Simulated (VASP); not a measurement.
# Sb (P2_1/m) in VASP: notebook, part 2 of 2

VASP 6.6.1. Earlier steps stand in the parts before.

**3. Single point, r2SCAN**

The input, POSCAR:

```
Sb
1.0
    3.1224020000      0.0000000000      0.0000000000
    0.0000000000      4.3475180000      0.0000000000
   -0.0389150000      0.0000000000      4.4058520000
Sb
2
Direct
    0.0113890000      0.2500000000      0.2411660000
    0.9886110000      0.7500000000      0.7588340000
```

The input, INCAR.step1:

```
SYSTEM = Sb
PREC = Accurate ; ENCUT = 520
ISMEAR = -1 ; SIGMA = 0.05
LREAL = .FALSE. ; LASPH = .TRUE.
NELM = 100 ; NBANDS = 12
GGA = PE ; ALGO = Normal
EDIFF = 1E-4 ; LWAVE = .TRUE.
LCHARG = .FALSE.
```

The input, INCAR.step2:

```
SYSTEM = Sb
PREC = Accurate ; ENCUT = 520
EDIFF = 1E-6 ; ISMEAR = -1
SIGMA = 0.05 ; LREAL = .FALSE.
LASPH = .TRUE. ; NELM = 100
ALGO = Normal ; ISIF = 2
LWAVE = .FALSE. ; LCHARG = .FALSE.
METAGGA = R2SCAN ; LMIXTAU = .TRUE.
NBANDS = 12 ; ISTART = 1
```

The input, KPOINTS:

```
Automatic mesh
0
G
  5 4 4
  0 0 0
```

Potentials or basis: VASP PAW PBE potentials, release 64 (Sb).

Run with:

```bash
$ cat potpaw_PBE.64/Sb/POTCAR > POTCAR
$ cp INCAR.step1 INCAR
$ mpirun -np 1 vasp_std > vasp.out
$ cp INCAR.step2 INCAR
$ mpirun -np 1 vasp_std > vasp.out
```

Run time: 25 s. Hardware: 1 thread of Intel Xeon 6975P-C (Granite Rapids), shared host; peak memory 0.18 GiB.

It converged, with:

```yaml
Free_energy: -51.2116 eV
Pressure: -0.4 GPa
Largest_force: 0.180 eV/Å
Band_gap_on_the_k_mesh: zero (bands 5 and 6 overlap by 8.29 eV)
```

Forces on the atoms (eV/Å):
```
Sb  -0.052  0.000  0.173
Sb   0.052  0.000 -0.173
```

Stress tensor (GPa, compression positive):
```
-2.16  0.00 -0.07
 0.00  0.92  0.00
-0.07  0.00 -0.04
```

Levels at points of the mesh, in eV from the Fermi level:
| k point | band 2 | band 3 | band 4 | band 5 | band 6 | band 7 | band 8 | band 9 |
| --- | --- | --- | --- | --- | --- | --- | --- | --- |
| (0.00, 0.00, 0.00) | -7.52 | -3.79 | -3.65 | 2.43 | 3.28 | 3.53 | 3.69 | 7.06 |
| (0.00, 0.50, 0.00) | -11.04 | -1.50 | -1.50 | -0.78 | -0.78 | 5.06 | 5.06 | 8.70 |
| (0.00, 0.00, 0.50) | -10.84 | -1.63 | -1.05 | -0.80 | -0.65 | 4.83 | 5.25 | 8.38 |
| (0.00, 0.50, 0.50) | -10.34 | -5.82 | -5.82 | 5.42 | 5.42 | 5.71 | 5.71 | 9.33 |

Caveat: the k points lie up to 0.40 Å⁻¹ apart, too coarse for converged energies and pressures of a metal; the PAW data sets were made with another functional, which shifts forces and pressure a little; spin-orbit coupling is left out, which moves the levels of the heavy elements.

**4. Single point, PBE+D3(BJ)**

This run uses another cell than the first one, of 28.62 Å³/atom.

The input, INCAR:

```
SYSTEM = Sb
PREC = Accurate ; ENCUT = 520
EDIFF = 1E-6 ; ISMEAR = -1
SIGMA = 0.05 ; LREAL = .False.
LASPH = .True. ; NELM = 100
ALGO = Normal ; ISIF = 2
LWAVE = .False. ; LCHARG = .True.
GGA = PE ; IVDW = 12
LELF = .True. ; LVHAR = .True.
NBANDS = 12
```

The input, KPOINTS:

```
Automatic mesh
0
Gamma
  9 6 6
  0 0 0
```

The input, POSCAR:

```
Sb
1.0
    3.0718151196      0.0000000000      0.0129906599
    0.0000000000      4.3022041146      0.0000000000
   -0.0199541124      0.0000000000      4.3305955623
Sb
2
Direct
    0.0007480284      0.2500000000      0.2499401899
    0.9992519716      0.7500000000      0.7500598101
```

Run with:

```bash
$ cat potpaw_PBE.64/Sb/POTCAR > POTCAR
$ mpirun -np 1 vasp_std > vasp.out
```

Run time: 15 s. Hardware: 1 thread of Intel Xeon 6975P-C (Granite Rapids), shared host; peak memory 0.21 GiB.

It converged, with:

| Quantity | Value |
| --- | --- |
| Free energy | -9.1482 eV |
| Pressure | 0.0 GPa |
| Band gap on the k mesh | zero (bands 5 and 6 overlap by 8.81 eV) |
| Dispersion energy per atom | -0.500 eV |

Forces in eV/Å, atoms in the order of the input:
```
Sb  -0.002  0.000  0.001
Sb   0.002  0.000 -0.001
```

Levels at points of the mesh, in eV from the Fermi level:
| k point | band 2 | band 3 | band 4 | band 5 | band 6 | band 7 | band 8 | band 9 |
| --- | --- | --- | --- | --- | --- | --- | --- | --- |
| (0.00, 0.00, 0.00) | -7.47 | -3.90 | -3.82 | 1.89 | 3.10 | 3.27 | 3.30 | 6.76 |
| (0.00, 0.50, 0.00) | -10.99 | -1.60 | -1.60 | -1.08 | -1.08 | 4.89 | 4.89 | 8.07 |
| (0.00, 0.00, 0.50) | -11.01 | -1.55 | -1.55 | -1.01 | -1.01 | 4.87 | 4.87 | 7.92 |
| (0.00, 0.50, 0.50) | -10.26 | -6.02 | -6.02 | 5.27 | 5.27 | 5.46 | 5.46 | 8.96 |

Caveat: spin-orbit coupling is left out, which moves the levels of the heavy elements.

**5. Single point, PBE+D3(BJ)**

This run uses another cell than the first one, of 28.75 Å³/atom.

The input, INCAR:

```
ALGO = Normal
EDIFF = 1E-7
ENCUT = 520
GGA = PE
ISIF = 2
ISMEAR = -1
IVDW = 12
LASPH = T
LCHARG = F
LREAL = F
LWAVE = F
NBANDS = 12
NELM = 60
PREC = Accurate
SIGMA = 0.05
```

The input, KPOINTS:

```
k-points
0
Gamma
  9 6 6
```

The input, POSCAR:

```
Sb
1.0
    3.0775620401      0.0000000000      0.0129077451
    0.0000000000      4.3042471024      0.0000000000
   -0.0201427337      0.0000000000      4.3401318068
Sb
2
Direct
    0.0003116752      0.2500000000      0.2499322475
    0.9996883248      0.7500000000      0.7500677525
```

Potentials or basis: VASP PAW PBE potentials, release 64 (Sb).

Run with:

```bash
$ cat potpaw_PBE.64/Sb/POTCAR > POTCAR
$ mpirun -np 1 vasp_std > vasp.out
```

OUTCAR:

```text
EDIFF = 1E-7
   ENCUT = 520
   GGA = PE
   ISIF = 2
   ISMEAR = -1
   IVDW = 12
   LASPH = T
   LREAL = F
   NELM = 60
   PREC = Accurate
 IVDW          = 12

 ion  position               nearest neighbor table
   1  0.000  0.250  0.250-   2 3.06   2 3.06   2 3.06   2 3.06
   2  1.000  0.750  0.750-   1 3.06   1 3.06   1 3.06   1 3.06

  LATTYP: Found a simple monoclinic cell.
 ALAT       =     3.0775891085
 B/A-ratio  =     1.3985775718
 C/A-ratio  =     1.4102527645
 COS(beta)  =    -0.0004468870

  Lattice vectors:

 A1 = (   3.0775620401,   0.0000000000,   0.0129077451)
 A2 = (   0.0000000000,   4.3042471024,   0.0000000000)
 A3 = (  -0.0201427337,   0.0000000000,   4.3401318068)

Analysis of symmetry for initial positions (statically):
=====================================================================
 Subroutine PRICEL returns:
 Original cell was already a primitive cell.

 Routine SETGRP: Setting up the symmetry group for a
 simple monoclinic supercell.

 Subroutine GETGRP returns: Found  4 space group operations
 (whereof  2 operations were pure point group operations)
 out of a pool of  4 trial point group operations.
[... 178 lines left out ...]
      4       3.9671      2.00000
      5       9.6637      0.00000
      6      10.8312      0.00000
      7      11.0171      0.00000
      8      11.0552      0.00000
      9      14.5074      0.00000
     10      14.6101      0.00000
     11      15.2007      0.00000
     12      16.1016      0.00000
[... 331 lines left out ...]
 k-point    24 :       0.3333    0.0000    0.1667
  band No.  band energies     occupation
      1      -3.3268      2.00000
      2       1.1275      2.00000
      3       3.8851      2.00000
      4       5.5462      2.00000
      5       5.7813      2.00000
      6       7.8670      0.18076
      7      11.1482      0.00000
      8      11.4869      0.00000
      9      11.9335      0.00000
     10      13.7638      0.00000
     11      14.0488      0.00000
     12      17.2983      0.00000

 [... further k-points ...]

------------------------ aborting loop because EDIFF is reached ----------------------------------------

 Edisp (eV)   -0.99442

 E8    (eV) :    -0.4638

  FORCE on cell =-STRESS in cart. coord.  units (eV):
  Direction    XX          YY          ZZ          XY          YZ          ZX
  --------------------------------------------------------------------------------------
  -------------------------------------------------------------------------------------
  Total      -0.09329    -0.09710    -0.09919     0.00000     0.00000     0.00247
  in kB      -2.59984    -2.70591    -2.76418     0.00000     0.00000     0.06883
  external pressure =       -2.69 kB  Pullay stress =        0.00 kB

 VOLUME and BASIS-vectors are now :
 -----------------------------------------------------------------------------
  energy-cutoff  :      520.00
  volume of cell :       57.49
      direct lattice vectors                 reciprocal lattice vectors
     3.077562040  0.000000000  0.012907745     0.324926199  0.000000000  0.001507996
     0.000000000  4.304247102  0.000000000     0.000000000  0.232328669  0.000000000
    -0.020142734  0.000000000  4.340131807    -0.000966345  0.000000000  0.230403264

 POSITION                                       TOTAL-FORCE (eV/Angst)
 -----------------------------------------------------------------------------------
     -0.00408      1.07606      1.08474        -0.000708      0.000000      0.001256
      3.06149      3.22819      3.26830         0.000708      0.000000     -0.001256
 -----------------------------------------------------------------------------------
    total drift:                               -0.000000      0.000000     -0.000000

  FREE ENERGIE OF THE ION-ELECTRON SYSTEM (eV)
  ---------------------------------------------------
  free  energy   TOTEN  =        -9.1479351881 eV

  energy  without entropy=       -9.1358952119  energy(sigma->0) =       -9.14191520
```

stdout:

```text
POSCAR found type information on POSCAR Sb
 POSCAR found :  1 types and       2 ions
 scaLAPACK will be used
 LDA part: xc-table for (Slater+PW92), standard interpolation
 POSCAR, INCAR and KPOINTS ok, starting setup
 FFT: planning ... GRIDC
 FFT: planning ... GRID_SOFT
 FFT: planning ... GRID
 WAVECAR not read
 entering main loop
```

Run time: 15 s. Hardware: 1 thread of Intel Xeon 6975P-C (Granite Rapids), shared host; peak memory 0.21 GiB.

What came out:

- Free energy: -9.1479 eV
- Pressure: -0.3 GPa
- Band gap on the k mesh: zero (bands 5 and 6 overlap by 8.76 eV)
- Dispersion energy per atom: -0.497 eV

Caveat: three body term missing; spin-orbit coupling is left out, which moves the levels of the heavy elements.

**6. Summary**

| level | cell | k mesh | gap on the mesh (eV) | pressure (GPa) | largest force (eV/Å) |
| --- | --- | --- | --- | --- | --- |
| PBEsol | a = 3.122, b = 4.348, c = 4.406 Å, angles 90.0, 90.5, 90.0°, 2 atoms, atomic positions A | 5 × 4 × 4 | none | -2.0 | 0.23 |
| r2SCAN | a = 3.122, b = 4.348, c = 4.406 Å, angles 90.0, 90.5, 90.0°, 2 atoms, atomic positions A | 5 × 4 × 4 | none | -0.4 | 0.18 |
| PBE+D3(BJ) | a = 3.072, b = 4.302, c = 4.331 Å, 2 atoms, atomic positions B | 9 × 6 × 6 | none | 0.0 | - |
| PBE+D3(BJ) | a = 3.078, b = 4.304, c = 4.340 Å, 2 atoms, atomic positions C | 9 × 6 × 6 | none | -0.3 | - |

Alike in all rows: task single point; potentials or basis VASP PAW PBE potentials, release 64 (Sb); no spin polarisation; cutoff (eV) 520; smearing fermi-dirac 0.05 eV.

Caveats: some runs use coarse meshes; spin-orbit coupling is left out, which moves the levels of the heavy elements; the PAW data sets were made with another functional, which shifts forces and pressure a little (at least some runs); three body term missing (at least some runs).

Absolute energies hang on the potentials; compare differences alone.
